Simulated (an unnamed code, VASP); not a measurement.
# Two plane-wave programs on SiC

```xyz
8
Lattice="4.3563 0.0000 0.0000 0.0000 -4.3563 0.0000 0.0000 0.0000 -4.3563" Properties=species:S:1:pos:R:3 pbc="T T T"
Si    0.0000    0.0000    0.0000
Si    2.1781   -2.1781    0.0000
Si    2.1781    0.0000   -2.1781
Si    0.0000   -2.1781   -2.1781
C     3.2672   -3.2672   -3.1072
C     1.0891   -1.0891   -3.2672
C     1.0891   -3.2672   -1.0891
C     3.2672   -1.0891   -1.0891
```

Alike in both runs: task single point; functional r2SCAN; k mesh 6 × 6 × 6; occupations gaussian, width 0.05 eV; no spin polarisation.

|  | VASP | unnamed code |
| --- | --- | --- |
| version | VASP 6.6.1 | unnamed code |
| potentials or method | VASP PAW PBE potentials, release 64 (Si, C) | scalar-relativistic, plane waves, PAW |
| plane-wave cutoff (eV) | 520 | 500 |
| valence electrons in the cell | 32 | 32 |

The unnamed code gave:

| Quantity | Value |
| --- | --- |
| gap on the k mesh at the Fermi level (eV) | 1.51 |
| least direct gap on the mesh (eV) | 1.51 |
| pressure (GPa) | 1.0 |
| traceless stress, the component that is largest in VASP (GPa) | 2.50 |
| rms of the force components (eV/Å) | 0.886 |

Question: What did VASP give for the same quantities?

Answer: gap on the k mesh at the Fermi level (eV): 1.52; least direct gap on the mesh (eV): 1.52; pressure (GPa): 0.8; traceless stress, the component that is largest in VASP (GPa): 2.47; rms of the force components (eV/Å): 0.884.

VASP's potentials were made for PBE, not for r2SCAN. Atom by atom the forces differ by 0.002 eV/Å (rms over components).

Time and hardware:

|  | VASP | unnamed code |
| --- | --- | --- |
| wall time | not given | 25 s |
| run on | 1 core | 1 thread |
| processor | Intel Xeon 6975P-C (Granite Rapids) | Intel Xeon Platinum 8259CL (Skylake/Cascade Lake) |
| launch command | `mpirun -np 1 vasp_std > vasp.out` | `dft run input.yaml --threads 1 --pin off --max-ram 2560MiB --backend cpu --events-out ev --progress --plain --runs-dir out` |

Each run was timed once on a shared host, so it is rough. A time includes anything else that the run computed. The unnamed code was a development build.
